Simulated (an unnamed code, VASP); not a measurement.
YCu2S2 in VASP and in the unnamed code

The input INCAR:

```
ALGO = Normal
EDIFF = 1E-6
ENCUT = 600
GGA = PE
GGA_COMPAT = False
ISIF = 2
ISMEAR = 1
LASPH = True
LCHARG = True
LDAU = True
LDAUJ = 0 0 0
LDAUL = 2 -1 -1
LDAUPRINT = 1
LDAUTYPE = 2
LDAUU = 2.8 0 0
LELF = True
LMAXMIX = 4
LREAL = False
LVHAR = True
LWAVE = False
NBANDS = 30
NELM = 200
PREC = Accurate
SIGMA = 0.18
```

Contents of KPOINTS:

```
k-points
0
Gamma
  3 3 1
```

The input POSCAR:

```
YCu2S2
1.0
    3.9274043162      0.0000000000      0.0000000000
   -1.9637021581      3.4012319087      0.0000000000
    0.0000000000      0.0000000000      6.4141120000
Y Cu S
1 2 2
Direct
    0.0000000000      0.0000000000      0.0000000000
    0.6666666667      0.3333333333      0.6583610000
    0.3333333333      0.6666666667      0.3416390000
    0.6666666667      0.3333333333      0.2673940000
    0.3333333333      0.6666666667      0.7326060000
```

Input for the unnamed code:

```yaml
crystal:
  lattice:
    - [3.9274043162, 0.0, 0.0]
    - [-1.9637021581, 3.4012319087, 0.0]
    - [0.0, 0.0, 6.414112]
  atoms:
    - { symbol: "Y", position: [0.0, 0.0, 0.0] }
    - { symbol: Cu, position: [0.6666666667, 0.3333333333, 0.658361] }
    - { symbol: Cu, position: [0.3333333333, 0.6666666667, 0.341639] }
    - { symbol: S, position: [0.6666666667, 0.3333333333, 0.267394] }
    - { symbol: S, position: [0.3333333333, 0.6666666667, 0.732606] }
basis:
  ecutwfc: 420
kpoints:
  mp_grid: { grid: [3, 3, 1] }
hamiltonian:
  xc: pbe
  hubbard: { sites: [{ species: "Y", l: d, u_eff: 2.8 }] }
scf:
  occupations: { method: cold, width: 0.18 }
output:
  forces: true
  stress: true
  eigenvalues: true
```

Alike in both runs: task single point; functional PBE; k mesh 3 × 3 × 1; no spin polarisation; Hubbard terms Y d U = 2.8 eV.

|  | VASP | unnamed code |
| --- | --- | --- |
| version | VASP 6.6.1 | unnamed code |
| potentials or method | VASP PAW PBE potentials, release 64 (Y_sv, Cu, S) | scalar-relativistic, plane waves, PAW |
| plane-wave cutoff (eV) | 600 | 420 |
| occupations | methfessel-paxton of order 1, width 0.18 eV | cold, width 0.18 eV |
| valence electrons in the cell | 45 | 61 |

|  | VASP | unnamed code | unnamed code less VASP |
| --- | --- | --- | --- |
| gap on the k mesh at the Fermi level (eV) | none | none | - |
| pressure (GPa) | 4.4 | 3.9 | -0.54 |
| traceless stress, the component that is largest in VASP (GPa) | -8.75 | -8.62 | +0.134 |
| rms of the force components (eV/Å) | 0.095 | 0.071 | -0.0244 |

The programs project onto different local orbitals, so the same U acts differently, and such runs can settle in different states. Atom by atom the forces differ by 0.028 eV/Å (rms over components). A gap of «none» marks a metal or a gap that the smearing closes. VASP's potentials hold 45 valence electrons a cell and the unnamed code's 61, so a difference there can come from the potentials and not from the codes. The unnamed code's warnings: filled band counts differ across k points.

The k mesh is coarse, so the values compare programs but aren't converged.

How long it took:

|  | VASP | unnamed code |
| --- | --- | --- |
| wall time | not given | 6.3 s |
| run on | 1 core | 1 thread |
| processor | Intel Xeon 8259CL | not recorded |
| launch command | `mpirun -np 1 vasp_std > vasp.out` | `dft run input.yaml --threads 1 --pin off --max-ram 1331MiB --backend cpu --events-out ev --progress --plain --runs-dir out` |

Each run was timed once on a host shared with other jobs, which can slow it. A time includes anything else that the run computed. The unnamed code was a development build. These times show the scale of the cost.
